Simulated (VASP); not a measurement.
A run of VASP 6.6.1 is set up as follows.

The input INCAR:

```
PREC = Accurate
ENCUT = 520
EDIFF = 1E-6
ISMEAR = -1
SIGMA = 0.02
LREAL = F
LASPH = T
NELM = 100
ALGO = Normal
ISIF = 2
LWAVE = F
LCHARG = F
LDIPOL = T
IDIPOL = 3
DIPOL = 0.5 0.5 0.500
GGA = PE
NBANDS = 51
```

The input KPOINTS:

```
regular mesh
0
Gamma
  6 6 1
```

Contents of POSCAR:

```
Sn
1.0
    4.7064645914      0.0000000000      0.0000000000
   -2.3532322957      4.0759178981      0.0000000000
    0.0000000000      0.0000000000     24.6463000000
Sn
6
Direct
    0.0000000000      0.0000000000      0.3245917733
    0.3333333340      0.6666666660      0.3635713786
    0.3333333340      0.6666666660      0.4805101964
    0.6666666670      0.3333333330      0.5194898027
    0.6666666670      0.3333333330      0.6364286205
    0.0000000000      0.0000000000      0.6754082267
```

Potentials or basis: VASP PAW PBE potentials, release 64 (Sn_d).

Launch:

```console
$ cat potpaw_PBE.64/Sn_d/POTCAR > POTCAR
$ mpirun -np 1 vasp_std > vasp.out
```

Task: What does it give for the band gap on the k mesh?

Result: Zero (bands 42 and 43 overlap by 0.07 eV).

Task: Predict the largest force.

Result: 0.260 eV/Å.

Forces on the atoms (eV/Å):
```
Sn   0.000  0.000  0.017
Sn   0.000  0.000 -0.260
Sn   0.000  0.000  0.224
Sn   0.000  0.000 -0.224
Sn   0.000  0.000  0.260
Sn   0.000  0.000 -0.017
```

Caveat: spin-orbit coupling is left out, which moves the levels of the heavy elements.

The PBE single point behind this (6 atoms in its input) needed 3 min (wall time) on one MPI rank of AMD EPYC 9R45 (Zen 5). The host was shared with other jobs, which can slow a run.
